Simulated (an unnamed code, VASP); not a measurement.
## Two plane-wave programs on Fe2O3

```
Fe O
1.0
     2.51900    1.45435    4.59067
    -2.51900    1.45435    4.59067
     0.00000   -2.90869    4.59067
Fe O
4 6
Direct
  0.35530 0.35530 0.35530
  0.14470 0.14470 0.14470
  0.64470 0.64470 0.64470
  0.85530 0.85530 0.85530
  0.55590 0.25000 0.94410
  0.25000 0.94410 0.55590
  0.94410 0.55590 0.25000
  0.44410 0.75000 0.05590
  0.75000 0.05590 0.44410
  0.05590 0.44410 0.75000
```

Alike in both runs: functional PBE; k mesh 7 × 7 × 7; occupations fermi-dirac, width 0.05 eV; collinear spin.

```csv
,VASP,unnamed code
version,VASP 6.6.1,unnamed code
potentials or method,"VASP PAW PBE potentials, release 64 (Fe, O)",SPMS NC
plane-wave cutoff (eV),520,1034
valence electrons in the cell,68,100
task,single point,band structure
```

|  | VASP | unnamed code | unnamed code less VASP |
| --- | --- | --- | --- |
| gap on the k mesh at the Fermi level (eV) | none | none | - |
| pressure (GPa) | -4.8 | 1.2 | +6.06 |
| traceless stress, the component that is largest in VASP (GPa) | -0.11 | -1.04 | -0.921 |
| rms of the force components (eV/Å) | 0.339 | 0.234 | -0.1052 |
| net moment per atom (μB) | 1.35 | 1.60 | +0.249 |
| size of the moment on the site where the two differ most (μB) | 3.08 | 3.21 | +0.136 |

The net moments are unlike, so the other rows may belong to different states. Site moments also hang on the region over which each program counts them. Atom by atom the forces differ by 0.105 eV/Å (rms over components). A gap of «none» marks a metal or a gap that the smearing closes. VASP's potentials hold 68 valence electrons a cell and the unnamed code's 100, so a difference there can come from the potentials and not from the codes.

Cost of the runs:

|  | VASP | unnamed code |
| --- | --- | --- |
| wall time | not given | 251 s |
| run on | 1 core | 2 threads |
| processor | AMD EPYC 7R43 (Zen 3) | Intel Xeon Platinum 8259CL (Skylake/Cascade Lake) |
| launch command | `mpirun -np 1 vasp_std > vasp.out` | `dft run input.yaml --threads 2 --pin off --max-ram 5120MiB --backend cpu --events-out ev --progress --plain --runs-dir out` |

Each run was timed once on a shared host, so it is rough. A run may also have computed things that aren't shown. The unnamed code was a development build.
